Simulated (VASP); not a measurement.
# CaC2 (Imm2) in VASP: notebook

The runs below take CaC2 through single point, with LDA.

All numbers are computed with VASP 6.6.1; they aren't measurements. Logs are shortened: lines on timing, memory, paths and dates and some standing lists are left out, and cuts for length are marked.

## (1) The cell of the first run

Symmetry: Imm2, No. 44, orthorhombic system. Conventional cell: a = 3.869 Å, b = 6.404 Å, c = 3.869 Å, α = 90.00°, β = 90.00°, γ = 90.00°. Ca (site symmetry mm2) has 10 C at 2.58 to 2.87 Å within 3.4 Å. C (site symmetry m) has 1 C at 1.25 Å within 1.7 Å.

## (2) Single point, LDA (all C atoms moved +0.087 Å, as atom 2 along Cartesian [0 1 0])

INCAR reads:

```
PREC     = Accurate       # precision mode
ENCUT    = 520            # plane-wave cutoff, eV
EDIFF    = 1E-7           # SCF threshold, eV
ISMEAR   = 0              # smearing method
SIGMA    = 0.05           # smearing width, eV
LREAL    = F              # projectors in reciprocal space
LASPH    = T              # aspherical terms in the spheres
NELM     = 100            # most SCF steps
ALGO     = Normal         # electronic algorithm
ISIF     = 2              # what is computed and relaxed
LWAVE    = F              # write WAVECAR
LCHARG   = F              # write CHGCAR
GGA      = CA             # functional
NBANDS   = 16             # bands
```

KPOINTS reads:

```
regular mesh
0
Gamma
  10 10 10
```

POSCAR reads:

```
CaC2
1.0
   -1.9342985994      1.9342985994      3.2021112425
    1.9342985994     -1.9342985994      3.2021112425
    1.9342985994      1.9342985994     -3.2021112425
Ca C
1 2
Direct
    0.0000000000      0.0000000000      0.0000000000
    0.6205107377      0.5978927200      0.0226180177
    0.4247252977      0.4021072800      0.0226180177
```

Potentials or basis: VASP PAW LDA potentials, release 64 (Ca_sv, C).

On the command line:

```console
> cat potpaw_LDA.64/Ca_sv/POTCAR potpaw_LDA.64/C/POTCAR > POTCAR
> mpirun -np 1 vasp_std > vasp.out
```

OUTCAR:

```text
PREC = Accurate
   ENCUT = 520
   EDIFF = 1E-7
   ISMEAR = 0
   LREAL = F
   LASPH = T
   NELM = 100
   ISIF = 2
   GGA = CA

 ion  position               nearest neighbor table
   1  0.000  0.000  0.000-   2 2.58   3 2.58
   2  0.621  0.598  0.023-   3 1.25   1 2.58
   3  0.425  0.402  0.023-   2 1.25   1 2.58

  LATTYP: Found a body centered tetragonal cell.
 ALAT       =     3.8685971988
 C/A-ratio  =     1.6554379161

  Lattice vectors:

 A1 = (  -1.9342985994,   1.9342985994,   3.2021112425)
 A2 = (   1.9342985994,  -1.9342985994,   3.2021112425)
 A3 = (   1.9342985994,   1.9342985994,  -3.2021112425)

Analysis of symmetry for initial positions (statically):
=====================================================================
 Subroutine PRICEL returns:
 Original cell was already a primitive cell.

 Routine SETGRP: Setting up the symmetry group for a
 body centered tetragonal supercell.

 Subroutine GETGRP returns: Found  4 space group operations
 (whereof  4 operations were pure point group operations)
 out of a pool of 16 trial point group operations.

The static configuration has the point symmetry C_2v.

Analysis of symmetry for dynamics (positions and initial velocities):
=====================================================================
 Subroutine PRICEL returns:
 Original cell was already a primitive cell.

 Routine SETGRP: Setting up the symmetry group for a
 body centered tetragonal supercell.

 Subroutine GETGRP returns: Found  4 space group operations
 (whereof  4 operations were pure point group operations)
 out of a pool of 16 trial point group operations.

The dynamic configuration has the point symmetry C_2v.

 Subroutine INISYM returns: Found  4 space group operations
 (whereof  4 operations are pure point group operations),
 and found     1 'primitive' translations

----------------------------------------------------------------------------------------

                                     Primitive cell

  volume of cell :      47.9229

  direct lattice vectors                    reciprocal lattice vectors
    -1.934298599  1.934298599  3.202111243     0.000000000  0.258491631  0.156146980
     1.934298599 -1.934298599  3.202111243     0.258491631  0.000000000  0.156146980
     1.934298599  1.934298599 -3.202111243     0.258491631  0.258491631  0.000000000

  length of vectors
     4.211477004  4.211477004  4.211477004     0.301993051  0.301993051  0.365562370

  position of ions in fractional coordinates (direct lattice)
     0.000000000  0.000000000  0.000000000
     0.620510738  0.597892720  0.022618018
     0.424725298  0.402107280  0.022618018

  ion indices of the primitive-cell ions
   primitive index   ion index
                 1           1
                 2           2
                 3           3

----------------------------------------------------------------------------------------

 KPOINTS: regular mesh

Automatic generation of k-mesh.
 Grid dimensions read from file:
 generate k-points for:   10   10   10

 Generating k-lattice:

  Cartesian coordinates                     Fractional coordinates (reciprocal lattice)
     0.000000000  0.025849163  0.015614698     0.100000000  0.000000000  0.000000000
     0.025849163  0.000000000  0.015614698     0.000000000  0.100000000  0.000000000
     0.025849163  0.025849163  0.000000000     0.000000000  0.000000000  0.100000000

  Length of vectors
     0.030199305  0.030199305  0.036556237

  Shift w.r.t. Gamma in fractional coordinates (k-lattice)
     0.000000000  0.000000000  0.000000000

 Subroutine IBZKPT returns following result:
 ===========================================

 Found    171 irreducible k-points:

 Following reciprocal coordinates:
            Coordinates               Weight
  0.000000  0.000000  0.000000      1.000000
  0.100000  0.000000 -0.000000      4.000000
  0.000000  0.100000 -0.000000      4.000000
  0.200000  0.000000 -0.000000      4.000000
  0.000000  0.200000 -0.000000      4.000000
  0.300000  0.000000  0.000000      4.000000
[... 16 lines left out ...]
 -0.300000  0.100000 -0.000000      8.000000
  0.000000 -0.200000 -0.100000      8.000000
 [... further k-points ...]
   k-points           NKPTS =    171   k-points in BZ     NKDIM =    171   number of bands    NBANDS=     16
   number of dos      NEDOS =    301   number of ions     NIONS =      3
   total plane-waves  NPLWV =  32768
   dimension x,y,z NGX =    32 NGY =   32 NGZ =   32
   dimension x,y,z NGXF=    64 NGYF=   64 NGZF=   64
   ions per type =               1   2
   NGX,Y,Z   is equivalent  to a cutoff of  12.63, 12.63, 12.63 a.u.
   NGXF,Y,Z  is equivalent  to a cutoff of  25.26, 25.26, 25.26 a.u.
 SYSTEM =  unknown system
   PREC   = accura    normal or accurate (medium, high low for compatibility)
   ISTART =      0    job   : 0-new  1-cont  2-samecut
   ICHARG =      2    charge: 1-file 2-atom 10-const
   ISPIN  =      1    spin polarized calculation?
   LNONCOLLINEAR =      F non collinear calculations
   LSORBIT =      F    spin-orbit coupling
   LASPH  =      T    aspherical Exc in radial PAW
   ENCUT  =  520.0 eV  38.22 Ry    6.18 a.u.   7.83  7.83  7.83*2*pi/ulx,y,z
   NELM   =    100;   NELMIN=  2; NELMDL= -5     # of ELM steps
   EDIFF  = 0.1E-06   stopping-criterion for ELM
   LREAL  =      F    real-space projection
   EDIFFG = 0.1E-05   stopping-criterion for IOM
   NSW    =      0    number of steps for IOM
   IBRION =     -1    ionic relax: 0-MD 1-quasi-New 2-CG
   NFREE  =      0    steps in history (QN), initial steepest desc. (CG)
   ISIF   =      2    stress and relaxation
   ISYM   =      2    0-nonsym 1-usesym 2-fastsym
   POTIM  = 0.5000    time-step for ionic-motion
   TEBEG  =    0.0;   TEEND  =   0.0 temperature during run
   PSTRESS=    0.0 pullay stress
   NELECT =      18.0000    total number of electrons
   NUPDOWN=      -1.0000    fix difference up-down
   EMIN   =  10.00;   EMAX   =-10.00  energy-range for DOS
   EFERMI =   0.00;   METHOD = LEGACY
   ISMEAR =     0;   SIGMA  =   0.05  broadening in eV -4-tet -1-fermi 0-gaus
   EFERMI_NEDOS =   21; number of points for ismear=-14 and -15
   IALGO  =     38    algorithm
   IMIX   =      4    mixing-type and parameters
     AMIX     =   0.40;   BMIX     =  1.00
     AMIX_MAG =   1.60;   BMIX_MAG =  1.00
  volume/ion in A,a.u.               =      15.97       107.80
  Fermi-wavevector in a.u.,A,eV,Ry     =   1.181185  2.232116 18.982815  1.395198
  Thomas-Fermi vector in A             =   2.317463
   LORBIT       =      0    0 simple, 1 ext, 2 COOP (PROOUT), +10 PAW based schemes
   GGA     = CA    functional components
   LHFCALC =     F    Hartree Fock is set to
   AEXX    =    0.0000 exact exchange contribution
   IVDW    =     0    specifies the selected vdW correction
   LEPSILON=     F    determine dielectric tensor
   LRPA    =     F    only Hartree local field effects (RPA)
 non-spin polarized calculation
 Gauss-broadening in eV      SIGMA  =   0.05
  energy-cutoff  :      520.00
  volume of cell :       47.92
 maximum number of plane-waves:      1304
   NGX = 15   NGY = 15   NGZ = 15

 number of electron      18.0000001 magnetization

 Free energy of the ion-electron system (eV)
  ---------------------------------------------------
  ext. energy  EPLUGINS =         0.00000000
  ---------------------------------------------------
  free energy    TOTEN  =       -22.12958020 eV

  energy without entropy =      -22.12958020  energy(sigma->0) =      -22.12958020

 E-fermi :   1.5930     XC(G=0):  -9.8126

 val. band max:        1.2723397042   @ k =  -0.4000  -0.4000   0.4000
 cond. band min:       2.4448739536   @ k =   0.5000   0.5000   0.0000
 fundamental gap:      1.1725342494
 Fermi energy:         1.5930027059

 k-point     1 :       0.0000    0.0000    0.0000
  band No.  band energies     occupation
      1     -37.1925      2.00000
      2     -18.5045      2.00000
      3     -18.5032      2.00000
      4     -18.3833      2.00000
      5     -11.4628      2.00000
      6      -1.4590      2.00000
[... 8 lines left out ...]
     15      10.3755      0.00000
     16      10.4853      0.00000

 k-point     2 :       0.1000    0.0000   -0.0000
  band No.  band energies     occupation
      1     -37.1914      2.00000
      2     -18.5199      2.00000
      3     -18.5028      2.00000
      4     -18.3877      2.00000
      5     -11.4195      2.00000
      6      -1.7084      2.00000
[... 8 lines left out ...]
     15      10.1311      0.00000
     16      10.3490      0.00000

 k-point     3 :       0.0000    0.1000   -0.0000
  band No.  band energies     occupation
      1     -37.1914      2.00000
      2     -18.5190      2.00000
      3     -18.5038      2.00000
      4     -18.3877      2.00000
      5     -11.4193      2.00000
      6      -1.7088      2.00000
[... 8 lines left out ...]
     15      10.2011      0.00000
     16      10.2747      0.00000

 k-point     4 :       0.2000    0.0000   -0.0000
  band No.  band energies     occupation
      1     -37.1886      2.00000
      2     -18.5608      2.00000
      3     -18.5020      2.00000
      4     -18.3978      2.00000
      5     -11.3049      2.00000
      6      -2.1355      2.00000
[... 8 lines left out ...]
     15       9.5030      0.00000
     16       9.9324      0.00000
[... 324 lines left out ...]
 k-point    22 :       0.0000   -0.3000   -0.1000
  band No.  band energies     occupation
      1     -37.1819      2.00000
      2     -18.6455      2.00000
      3     -18.5105      2.00000
      4     -18.4137      2.00000
      5     -11.0634      2.00000
      6      -2.6156      2.00000
[... 8 lines left out ...]
     15       9.0465      0.00000
     16       9.3033      0.00000

 k-point    23 :      -0.3000    0.1000   -0.0000
  band No.  band energies     occupation
      1     -37.1849      2.00000
      2     -18.6052      2.00000
      3     -18.5104      2.00000
      4     -18.4036      2.00000
      5     -11.1780      2.00000
      6      -2.2536      2.00000
[... 8 lines left out ...]
     15       8.8273      0.00000
     16       9.9060      0.00000

 k-point    24 :       0.0000   -0.2000   -0.1000
  band No.  band energies     occupation
      1     -37.1849      2.00000
      2     -18.6052      2.00000
      3     -18.5112      2.00000
      4     -18.4035      2.00000
      5     -11.1773      2.00000
      6      -2.2549      2.00000
[... 8 lines left out ...]
     15       8.8285      0.00000
     16       9.9006      0.00000

 [... further k-points ...]

------------------------ aborting loop because EDIFF is reached ----------------------------------------

  FORCE on cell =-STRESS in cart. coord.  units (eV):
  Direction    XX          YY          ZZ          XY          YZ          ZX
  --------------------------------------------------------------------------------------
  -------------------------------------------------------------------------------------
  Total       -1.0788964     -1.1023392     -1.3721720      0.0000000      0.0000000      0.0000000
  in kB      -36.0700629    -36.8538114    -45.8749594      0.0000000      0.0000000      0.0000000
  external PRESSURE =     -39.5996112 kB  Pullay stress =       0.0000000 kB

 VOLUME and BASIS-vectors are now :
 -----------------------------------------------------------------------------
  energy-cutoff  :      520.00
  volume of cell :       47.92
      direct lattice vectors                 reciprocal lattice vectors
    -1.934298599  1.934298599  3.202111243     0.000000000  0.258491631  0.156146980
     1.934298599 -1.934298599  3.202111243     0.258491631  0.000000000  0.156146980
     1.934298599  1.934298599 -3.202111243     0.258491631  0.258491631  0.000000000

 POSITION                                       TOTAL-FORCE (eV/Angst)
 -----------------------------------------------------------------------------------
      0.00000      0.00000      0.00000        -0.000000      0.216186     -0.000000
     -0.00000      0.08750      3.82904         0.000000     -0.108093      0.182507
     -0.00000      0.08750      2.57518         0.000000     -0.108093     -0.182507
 -----------------------------------------------------------------------------------
    total drift:                               -0.000000     -0.000009     -0.000000

  FREE ENERGIE OF THE ION-ELECTRON SYSTEM (eV)
  ---------------------------------------------------
  free  energy   TOTEN  =       -22.1295801976 eV

  energy  without entropy=      -22.1295801976  energy(sigma->0) =      -22.12958020
```

Wall time 85 s (1 thread of Intel Xeon Platinum 8259CL at 2.50GHz (Skylake/Cascade Lake), shared host); peak memory 0.25 GiB.

What came out:

* Free energy: -22.1296 eV
* Pressure: -4.0 GPa
* Largest force: 0.216 eV/Å
* Band gap on the k mesh: 1.17 eV (least direct gap 2.23 eV)

Forces on the atoms (eV/Å):
```
Ca   0.000  0.216  0.000
C    0.000 -0.108  0.183
C    0.000 -0.108 -0.183
```

Caveat: the cell differs from its parent crystal (all C atoms moved +0.087 Å, as atom 2 along Cartesian [0 1 0]); the cell stands under tension. A k mesh can miss the band edges.

(Continued in part 2 of 2.)
